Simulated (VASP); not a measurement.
## HfO2: relaxation of cell and atoms with PBE

The system is HfO2.

```xyz
3
Lattice="0.0000 2.5161 2.5161 2.5161 0.0000 2.5161 2.5161 2.5161 0.0000" Properties=species:S:1:pos:R:3 pbc="T T T"
Hf    0.0000    0.0000    0.0000
O     3.7741    3.7741    3.7741
O     1.2580    1.2580    1.2580
```

```yaml
Program: VASP 6.6.1
Task: relaxation of cell and atoms
Functional: PBE
Potentials_or_basis: VASP PAW PBE potentials, release 64 (Hf_pv, O)
Cutoff: 600 eV
k_mesh: 8 × 8 × 8
Occupations: gaussian, width 0.1 eV
Spin: no spin polarisation
Dipole_correction: no
Further_INCAR_settings: ALGO = Normal; EDIFF = 1e-07; IBRION = 2; EDIFFG = -0.05; NSW = 100; ISIF = 3
```

```json
{
 "Relaxed volume": "10.87 Å³/atom",
 "Relaxed cell": "a = 3.586 Å, b = 3.586 Å, c = 3.586 Å, α = 60.00°, β = 60.00°, γ = 60.00°",
 "Space group after relaxing (to 0.1 Å)": "Fm-3m (No. 225)",
 "Energy gained by relaxing": "4.6 meV/atom",
 "Ionic steps": "3",
 "Pressure after relaxing": "0.0 GPa",
 "Band gap on the k mesh": "3.80 eV"
}
```

Step by step:
| step | energy change (eV) | largest force (eV/Å) | pressure (GPa) | volume (Å³) |
| --- | --- | --- | --- | --- |
| 1 | 0.0000 | 0.0000 | 6.09 | 31.86 |
| 2 | 0.0164 | 0.0000 | -8.11 | 33.75 |
| 3 | -0.0138 | 0.0000 | -0.05 | 32.61 |

Final structure:
```
Hf O
1.0
     0.00000    2.53564    2.53564
     2.53564    0.00000    2.53564
     2.53564    2.53564    0.00000
Hf O
1 2
Direct
  0.00000 0.00000 0.00000
  0.75000 0.75000 0.75000
  0.25000 0.25000 0.25000
```

Levels at points of the mesh, in eV from the valence-band top:
| k point | band 9 | band 10 | band 11 | band 12 | band 13 | band 14 |
| --- | --- | --- | --- | --- | --- | --- |
| (0.00, 0.00, 0.00) | -0.61 | -0.61 | -0.61 | 3.88 | 3.88 | 5.83 |
| (0.50, 0.00, 0.00) | -2.73 | -1.83 | -1.83 | 4.61 | 4.61 | 6.98 |
| (0.50, 0.50, 0.00) | -1.53 | -1.53 | 0.00 | 3.80 | 5.50 | 6.63 |

Run time: 40 s on 1 thread of Intel(R) Xeon(R) Processor (Emerald Rapids) (shared host), peak memory 0.17 GiB.

Caveat: spin-orbit coupling is left out, which moves the levels of the heavy elements. A k mesh can miss the band edges.
